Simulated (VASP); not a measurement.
# GaAs (F-43m) in VASP: single point with PBE

Aim: the single point of GaAs with PBE.

Program: VASP 6.6.1. These are calculated values, not measurements. Logs are shortened: lines on timing, memory, paths and dates and some standing lists are left out, and cuts for length are marked.

## (1) The cell of the first run

Symmetry: F-43m, No. 216, cubic system. The conventional cell has a = 5.750 Å, b = 5.750 Å, c = 5.750 Å, α = 90.00°, β = 90.00°, γ = 90.00°. Ga (site symmetry -43m) has 4 As at 2.49 Å within 3.3 Å. Within 3.3 Å of As (site symmetry -43m) lie 4 Ga at 2.49 Å.

## (2) Single point, PBE, non-collinear spin, zero start, spin-orbit coupling

INCAR

```
ALGO = Normal
EDIFF = 1E-6
ENCUT = 500
GGA = PE
GGA_COMPAT = False
ISIF = 2
ISMEAR = -1
LASPH = True
LCHARG = False
LORBIT = 11
LORBMOM = True
LREAL = False
LSORBIT = True
LWAVE = False
MAGMOM = 0 0 0 0 0 0
NBANDS = 30
NELM = 200
PREC = Accurate
SIGMA = 0.1
```

KPOINTS

```
k-points
0
Gamma
  7 7 7
```

POSCAR

```
GaAs
1.0
    0.0000000000      2.8750910000      2.8750910000
    2.8750910000      0.0000000000      2.8750910000
    2.8750910000      2.8750910000      0.0000000000
Ga As
1 1
Direct
    0.0000000000      0.0000000000      0.0000000000
    0.2500000000      0.2500000000      0.2500000000
```

Potentials or basis: VASP PAW PBE potentials, release 64 (Ga_d, As).

The run is started by

```
cat potpaw_PBE.64/Ga_d/POTCAR potpaw_PBE.64/As/POTCAR > POTCAR
mpirun -np 1 vasp_ncl > vasp.out
```

OUTCAR:

```text
EDIFF = 1E-6
   ENCUT = 500
   GGA = PE
   ISIF = 2
   ISMEAR = -1
   LASPH = True
   LORBIT = 11
   LREAL = False
   LSORBIT = True
   NELM = 200
   PREC = Accurate

 ion  position               nearest neighbor table
   1  0.000  0.000  0.000-   2 2.49   2 2.49   2 2.49   2 2.49
   2  0.250  0.250  0.250-   1 2.49   1 2.49   1 2.49   1 2.49

  LATTYP: Found a face centered cubic cell.
 ALAT       =     5.7501820000

  Lattice vectors:

 A1 = (   0.0000000000,   2.8750910000,   2.8750910000)
 A2 = (   2.8750910000,   0.0000000000,   2.8750910000)
 A3 = (   2.8750910000,   2.8750910000,   0.0000000000)

Analysis of symmetry for initial positions (statically):
=====================================================================
 Subroutine PRICEL returns:
 Original cell was already a primitive cell.

 Routine SETGRP: Setting up the symmetry group for a
 face centered cubic supercell.

 Subroutine GETGRP returns: Found 24 space group operations
 (whereof 24 operations were pure point group operations)
 out of a pool of 48 trial point group operations.

The static configuration has the point symmetry T_d .

Analysis of symmetry for dynamics (positions and initial velocities):
=====================================================================
 Subroutine PRICEL returns:
 Original cell was already a primitive cell.

 Routine SETGRP: Setting up the symmetry group for a
 face centered cubic supercell.

 Subroutine GETGRP returns: Found 24 space group operations
 (whereof 24 operations were pure point group operations)
 out of a pool of 48 trial point group operations.

The dynamic configuration has the point symmetry T_d .

Analysis of structural, dynamic, and magnetic symmetry:
=====================================================================
 Subroutine PRICEL returns:
 Original cell was already a primitive cell.

 Routine SETGRP: Setting up the symmetry group for a
 face centered cubic supercell.

 Subroutine GETGRP returns: Found 24 space group operations
 (whereof 24 operations were pure point group operations)
 out of a pool of 48 trial point group operations.

The overall configuration has the point symmetry T_d .

 Subroutine INISYM returns: Found 24 space group operations
 (whereof 24 operations are pure point group operations),
 and found     1 'primitive' translations

----------------------------------------------------------------------------------------

                                     Primitive cell

  volume of cell :      47.5319

  direct lattice vectors                    reciprocal lattice vectors
     0.000000000  2.875091000  2.875091000    -0.173907539  0.173907539  0.173907539
     2.875091000  0.000000000  2.875091000     0.173907539 -0.173907539  0.173907539
     2.875091000  2.875091000  0.000000000     0.173907539  0.173907539 -0.173907539

  length of vectors
     4.065992685  4.065992685  4.065992685     0.301216693  0.301216693  0.301216693

  position of ions in fractional coordinates (direct lattice)
     0.000000000  0.000000000  0.000000000
     0.250000000  0.250000000  0.250000000

  ion indices of the primitive-cell ions
   primitive index   ion index
                 1           1
                 2           2

----------------------------------------------------------------------------------------

 KPOINTS: k-points

Automatic generation of k-mesh.
 Grid dimensions read from file:
 generate k-points for:    7    7    7

 Generating k-lattice:

  Cartesian coordinates                     Fractional coordinates (reciprocal lattice)
    -0.024843934  0.024843934  0.024843934     0.142857143  0.000000000  0.000000000
     0.024843934 -0.024843934  0.024843934     0.000000000  0.142857143  0.000000000
[... 88 lines left out ...]
   LRPA    =     F    only Hartree local field effects (RPA)
  energy-cutoff  :      500.00
  volume of cell :       47.53
 maximum number of plane-waves:      2486
 NGX is ok and might be reduce to    30

 number of electron      17.9999988 magnetization      -0.0000000      0.0000000     -0.0000000

 number of electron      17.9999988 magnetization       0.0000000      0.0000000     -0.0000000

 number of electron      17.9999988 magnetization       0.0000000      0.0000000      0.0000000

 Free energy of the ion-electron system (eV)
  ---------------------------------------------------
  ext. energy  EPLUGINS =         0.00000000
  ---------------------------------------------------
  free energy    TOTEN  =        -8.28416500 eV

  energy without entropy =       -8.28239398  energy(sigma->0) =       -8.28327949

 E-fermi :   3.6948     XC(G=0):  -9.3595

 val. band max:        3.6159693679   @ k =   0.0000   0.0000   0.0000
 cond. band min:       4.3715412589   @ k =   0.4286   0.0000   0.0000
 fundamental gap:      0.7555718910
 Fermi energy:         3.6948283327

 k-point     1 :       0.0000    0.0000    0.0000
  band No.  band energies     occupation
      1     -11.5036      1.00000
      2     -11.5036      1.00000
      3     -11.5036      1.00000
      4     -11.5036      1.00000
      5     -11.0739      1.00000
      6     -11.0739      1.00000
[... 781 lines left out ...]
     29      16.1838      0.00000
     30      16.1838      0.00000

 [... further k-points ...]
[... 5 lines left out ...]
  --------------------------------------------------------------------------------------
  -------------------------------------------------------------------------------------
  Total        0.0114687      0.0114687      0.0114687      0.0000000      0.0000000      0.0000000
  in kB        0.3865820      0.3865820      0.3865820      0.0000000      0.0000000      0.0000000
  external PRESSURE =       0.3865820 kB  Pullay stress =       0.0000000 kB

 VOLUME and BASIS-vectors are now :
 -----------------------------------------------------------------------------
  energy-cutoff  :      500.00
  volume of cell :       47.53
      direct lattice vectors                 reciprocal lattice vectors
     0.000000000  2.875091000  2.875091000    -0.173907539  0.173907539  0.173907539
     2.875091000  0.000000000  2.875091000     0.173907539 -0.173907539  0.173907539
     2.875091000  2.875091000  0.000000000     0.173907539  0.173907539 -0.173907539

 POSITION                                       TOTAL-FORCE (eV/Angst)
 -----------------------------------------------------------------------------------
      0.00000      0.00000      0.00000        -0.000000     -0.000000     -0.000000
      1.43755      1.43755      1.43755         0.000000      0.000000      0.000000
 -----------------------------------------------------------------------------------
    total drift:                                0.000000      0.000000      0.000000

  FREE ENERGIE OF THE ION-ELECTRON SYSTEM (eV)
  ---------------------------------------------------
  free  energy   TOTEN  =        -8.2841649955 eV

  energy  without entropy=       -8.2823939839  energy(sigma->0) =       -8.28327949

 orbital moment (x)

 # of ion     p       d       tot
 ----------------------------------------
  1        -0.000   0.000  -0.000
  2        -0.000  -0.000  -0.000
 ----------------------------------------
           -0.000  -0.000  -0.000

 orbital moment (y)

 # of ion     p       d       tot
 ----------------------------------------
  1         0.000   0.000   0.000
  2        -0.000  -0.000  -0.000
 ----------------------------------------
            0.000   0.000   0.000

 orbital moment (z)

 # of ion     p       d       tot
 ----------------------------------------
  1         0.000  -0.000   0.000
  2        -0.000  -0.000  -0.000
 ----------------------------------------
            0.000  -0.000  -0.000

 Spin-Orbit-Coupling matrix elements

 Ion:    1  E_soc:     -0.0116806
 l=   1
     0.0000000    -0.0011211    -0.0011211
    -0.0011211     0.0000000    -0.0011211
    -0.0011211    -0.0011211     0.0000000
 l=   2
     0.0000000    -0.0001627     0.0000000    -0.0001627    -0.0006630
    -0.0001627     0.0000000    -0.0004972    -0.0001627    -0.0001657
     0.0000000    -0.0004972     0.0000000    -0.0004972     0.0000000
    -0.0001627    -0.0001627    -0.0004972     0.0000000    -0.0001657
    -0.0006630    -0.0001657     0.0000000    -0.0001657     0.0000000
 l=   3
     0.0000000     0.0000000     0.0000000     0.0000000     0.0000000     0.0000000     0.0000000
     0.0000000     0.0000000     0.0000000     0.0000000     0.0000000     0.0000000     0.0000000
     0.0000000     0.0000000     0.0000000     0.0000000     0.0000000     0.0000000     0.0000000
     0.0000000     0.0000000     0.0000000     0.0000000     0.0000000     0.0000000     0.0000000
     0.0000000     0.0000000     0.0000000     0.0000000     0.0000000     0.0000000     0.0000000
     0.0000000     0.0000000     0.0000000     0.0000000     0.0000000     0.0000000     0.0000000
     0.0000000     0.0000000     0.0000000     0.0000000     0.0000000     0.0000000     0.0000000

 Ion:    2  E_soc:     -0.0246201
 l=   1
     0.0000000    -0.0040964    -0.0040964
    -0.0040964     0.0000000    -0.0040964
    -0.0040964    -0.0040964     0.0000000
 l=   2
     0.0000000    -0.0000035     0.0000000    -0.0000035    -0.0000035
    -0.0000035     0.0000000    -0.0000026    -0.0000035    -0.0000009
     0.0000000    -0.0000026     0.0000000    -0.0000026     0.0000000
    -0.0000035    -0.0000035    -0.0000026     0.0000000    -0.0000009
    -0.0000035    -0.0000009     0.0000000    -0.0000009     0.0000000
 l=   3
     0.0000000     0.0000000     0.0000000     0.0000000     0.0000000     0.0000000     0.0000000
     0.0000000     0.0000000     0.0000000     0.0000000     0.0000000     0.0000000     0.0000000
     0.0000000     0.0000000     0.0000000     0.0000000     0.0000000     0.0000000     0.0000000
     0.0000000     0.0000000     0.0000000     0.0000000     0.0000000     0.0000000     0.0000000
     0.0000000     0.0000000     0.0000000     0.0000000     0.0000000     0.0000000     0.0000000
     0.0000000     0.0000000     0.0000000     0.0000000     0.0000000     0.0000000     0.0000000
     0.0000000     0.0000000     0.0000000     0.0000000     0.0000000     0.0000000     0.0000000

 total charge

# of ion       s       p       d       tot
------------------------------------------
    1        0.883   0.753   9.985  11.621
    2        1.214   1.564   0.028   2.805
--------------------------------------------------
tot          2.096   2.316  10.013  14.426

 magnetization (x)

# of ion       s       p       d       tot
------------------------------------------
    1       -0.000  -0.000  -0.000  -0.000
    2       -0.000  -0.000  -0.000  -0.000
--------------------------------------------------
tot         -0.000  -0.000  -0.000  -0.000

 magnetization (y)

# of ion       s       p       d       tot
------------------------------------------
    1       -0.000  -0.000   0.000  -0.000
    2        0.000   0.000   0.000   0.000
--------------------------------------------------
tot         -0.000  -0.000   0.000  -0.000

 magnetization (z)

# of ion       s       p       d       tot
------------------------------------------
    1        0.000  -0.000  -0.000  -0.000
    2       -0.000  -0.000  -0.000  -0.000
--------------------------------------------------
tot         -0.000  -0.000  -0.000  -0.000
```

It took 95 s on 1 thread of Intel Xeon 8481C, shared host; peak memory 0.3 GiB.

What came out:

| Item | Value |
| --- | --- |
| Free energy | -8.2842 eV |
| Pressure | 0.0 GPa |
| Net moment | 0.00 μB per cell |
| Valence electrons inside the program's atomic spheres | Ga 11.62; As 2.81 |

Moments on the atoms (μB; x, y, z):
```
Ga  0.00 0.00 0.00
As  0.00 0.00 0.00
```
